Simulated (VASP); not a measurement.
Here is a VASP 6.6.1 calculation.

Contents of INCAR:

```
ALGO = Normal
EDIFF = 1E-6
ENCUT = 500
GGA = PE
GGA_COMPAT = F
ISIF = 2
ISMEAR = 1
LASPH = T
LCHARG = T
LELF = T
LREAL = F
LVHAR = T
LWAVE = F
NBANDS = 20
NELM = 120
PREC = Accurate
SIGMA = 0.05
```

Contents of KPOINTS:

```
k-points
0
Gamma
  6 6 4
```

POSCAR

```
WS2
1.0
    3.2287644061      0.0000000000      0.0000000000
   -1.6143822031      2.7961919985      0.0000000000
    0.0000000000      0.0000000000      5.9936451124
W S
1 2
Direct
    0.0000000000      0.0000000000      0.0000000000
    0.3333333333      0.6666666667      0.2566832689
    0.6666666667      0.3333333333      0.7433167311
```

Potentials or basis: VASP PAW PBE potentials, release 64 (W_sv, S).

Run with:

```console
$ cat potpaw_PBE.64/W_sv/POTCAR potpaw_PBE.64/S/POTCAR > POTCAR
$ mpirun -np 1 vasp_std > vasp.out
```

Problem. What does it give for the pressure?

Solution. 3.0 GPa.

Problem. Estimate the band gap on the k mesh.

Solution. Zero (bands 13 and 14 overlap by 1.44 eV).

Problem. Predict the largest force.

Solution. 0.264 eV/Å.

Stress tensor (GPa, compression positive):
```
1.96 0.00 0.00
0.00 1.96 0.00
0.00 0.00 5.18
```

Caveat: the k points lie up to 0.37 Å⁻¹ apart, too coarse for converged energies and pressures of a metal; spin-orbit coupling is left out, which moves the levels of the heavy elements; this functional lacks dispersion, which binds layers or chains, so the pressure and a relaxed spacing across them are unreliable.

Run time: the PBE single point behind this (3 atoms in its input) took 26 s of wall time on one MPI rank of AMD EPYC 7R43 (Zen 3). The host was shared with other jobs.
